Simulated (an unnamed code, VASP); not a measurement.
# One calculation of HfSiO4, two programs

INCAR

```
SYSTEM = HfSiO4
PREC = Accurate ; ENCUT = 600
EDIFF = 1E-7 ; ISMEAR = 0
SIGMA = 0.1 ; LREAL = .False.
LASPH = .True. ; NELM = 100
ALGO = Normal ; ISIF = 3
LWAVE = .False. ; LCHARG = .False.
GGA = PE ; IBRION = 2
NSW = 90 ; EDIFFG = -0.04
```

File KPOINTS:

```
regular mesh
0
Gamma
  6 6 6
  0 0 0
```

POSCAR

```
HfSiO4
1.0
    2.7093490000      1.5642433800      3.4067802600
   -2.7093490000      1.5642433800      3.4067802600
    0.0000000000     -3.1284867500      3.4067802600
Hf Si O
1 1 4
Direct
    0.4489698100      0.4489698100      0.4489698100
    0.2438859900      0.2438859900      0.2438859900
    0.9538114200      0.2779390500      0.9538114200
    0.9538114200      0.9538114200      0.2779390500
    0.2779390500      0.9538114200      0.9538114200
    0.6386965600      0.6386965600      0.6386965600
```

Input for the unnamed code:

```yaml
crystal:
  lattice:
    - [2.709349, 1.56424338, 3.40678026]
    - [-2.709349, 1.56424338, 3.40678026]
    - [0.0, -3.12848675, 3.40678026]
  atoms:
    - { symbol: Hf, position: [0.44896981, 0.44896981, 0.44896981] }
    - { symbol: Si, position: [0.24388599, 0.24388599, 0.24388599] }
    - { symbol: O, position: [0.95381142, 0.27793905, 0.95381142] }
    - { symbol: O, position: [0.95381142, 0.95381142, 0.27793905] }
    - { symbol: O, position: [0.27793905, 0.95381142, 0.95381142] }
    - { symbol: O, position: [0.63869656, 0.63869656, 0.63869656] }
basis:
  ecutwfc: 420
kpoints:
  mp_grid: { grid: [6, 6, 6] }
hamiltonian:
  xc: pbe
scf:
  occupations: { method: gaussian, width: 0.1 }
  lower_state_search: "off"
output:
  forces: true
  stress: true
  eigenvalues: true
relax:
  adjacent_minimum: "off"
  f_tol: 0.04
  max_steps: 70
  cell: { stress_tol: 0.4 }
```

Alike in both runs: task relaxation of cell and atoms; functional PBE; k mesh 6 × 6 × 6; occupations gaussian, width 0.1 eV; no spin polarisation.

|  | VASP | unnamed code |
| --- | --- | --- |
| version | VASP 6.6.1 | unnamed code |
| potentials or method | VASP PAW PBE potentials, release 64 (Hf_pv, Si, O) | scalar-relativistic, plane waves, PAW |
| plane-wave cutoff (eV) | 600 | 420 |
| valence electrons in the cell | 38 | 54 |

|  | VASP | unnamed code | unnamed code less VASP |
| --- | --- | --- | --- |
| gap on the k mesh at the Fermi level, each at its own relaxed structure (eV) | 3.06 | 3.37 | +0.305 |
| relaxed volume (Å³/atom) | 16.87 | 20.47 | +3.595 |
| relaxed length of the cell vector where the two differ most in proportion (Å) | 5.327 | 6.124 | +0.7971 |

One of these differences is far larger than is usual between the two programs; its cause wasn't traced. VASP's potentials hold 38 valence electrons a cell and the unnamed code's 54, so a difference there can come from the potentials and not from the codes.

Spin-orbit coupling is off throughout. Noted on VASP's run: the volume moved by over 15 %.

Time and hardware:

- unnamed code: 7.8 min of wall time on 1 thread of an Intel Xeon at 2.7 GHz, started by `dft run input.yaml --threads 1 --pin off --max-ram 2560MiB --backend cpu --events-out ev --progress --plain --runs-dir out`.

Each run was timed once on a shared host, so it is rough. The unnamed code's time covers its whole relaxation, of 35 steps. The unnamed code was a development build. These times show the scale of the cost.
